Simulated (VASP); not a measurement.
A run of VASP 6.6.1:

Contents of INCAR:

```
PREC     = Accurate       # precision mode
ENCUT    = 600            # plane-wave cutoff, eV
EDIFF    = 1E-6           # SCF threshold, eV
ISMEAR   = -1             # smearing method
SIGMA    = 0.08           # smearing width, eV
LREAL    = F              # projectors in reciprocal space
LASPH    = T              # aspherical terms in the spheres
NELM     = 60             # most SCF steps
ALGO     = Normal         # electronic algorithm
ISIF     = 3              # what is computed and relaxed
LWAVE    = F              # write WAVECAR
LCHARG   = F              # write CHGCAR
IBRION   = 2              # ionic algorithm
NSW      = 60             # ionic steps
EDIFFG   = -0.005         # ionic threshold
PSTRESS  = 4100.0
```

The input KPOINTS:

```
regular mesh
0
Gamma
  18 18 10
```

POSCAR

```
In
1.0
    2.4442458851      0.0000000000      0.0000000000
   -1.2221229426      2.1167790296      0.0000000000
    0.0000000000      0.0000000000      3.9596783338
In
2
Direct
    0.3333333333      0.6666666667      0.2500000000
    0.6666666667      0.3333333333      0.7500000000
```

Potentials or basis: VASP PAW LDA potentials, release 64 (In_d).

Command:

```console
$ cat potpaw_LDA.64/In_d/POTCAR > POTCAR
$ mpirun -np 1 vasp_std > vasp.out
```

Hardware: 1 thread of Oxide Virtual Turin-like Processor, with other jobs on the host.

**Question.** Estimate the wall time of this run.

**Answer.** It took 11 min on 1 thread of Oxide Virtual Turin-like Processor, on a shared host, peak memory 0.17 GiB. Counts: scf iterations 72, k points 222, ion steps 12.
